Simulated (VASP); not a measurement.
Crystal: Si3N4.

```
CELL_PARAMETERS angstrom
7.55850 0.00000 0.00000
-3.77925 6.54585 0.00000
0.00000 0.00000 2.88550
ATOMIC_POSITIONS crystal
Si 0.17268 0.76639 0.25000
Si 0.40630 0.17268 0.75000
Si 0.23361 0.40630 0.25000
Si 0.82732 0.23361 0.75000
Si 0.59370 0.82732 0.25000
Si 0.76639 0.59370 0.75000
N 0.32941 0.02837 0.25000
N 0.30104 0.32941 0.75000
N 0.97163 0.30104 0.25000
N 0.67059 0.97163 0.75000
N 0.69896 0.67059 0.25000
N 0.02837 0.69896 0.75000
N 0.33333 0.66667 0.25000
N 0.66667 0.33333 0.75000
```

Base run:

* Program: VASP 6.6.1
* Functional: PBE
* Potentials or basis: VASP PAW PBE potentials, release 64 (Si, N)
* Cutoff: 520 eV
* k mesh: 4 × 4 × 10
* Occupations: fermi-dirac, width 0.02 eV
* Spin: no spin polarisation

Its results: band gap on the k mesh 4.43 eV (least direct gap 4.61 eV); pressure 10.3 GPa; largest force 0.006 eV/Å.

The run is repeated on the same cell with these changes: functional from PBE to r2SCAN; further incar settings from ALGO = Normal; EDIFF = 1e-07; NBANDS = 45 to ALGO = Normal; EDIFF = 1e-08; NBANDS = 45. What comes out?

Band gap on the k mesh 5.09 eV (least direct gap 5.28 eV); pressure 4.7 GPa; largest force 0.052 eV/Å.

Caveats: the cell stands under pressure; the PAW data sets were made with another functional, which shifts forces and pressure a little (at least some runs).

A k mesh can miss the band edges.

Of two timed runs behind this (inputs of 14 atoms), the shorter took 3.3 min of wall time and the longer 14 min, on one MPI rank of Intel Xeon Platinum 8488C (Sapphire Rapids). For example: PBE single point, 3.3 min. Launch command: `mpirun -np 1 vasp_std > vasp.out`. The hosts were shared, so the times are rough.
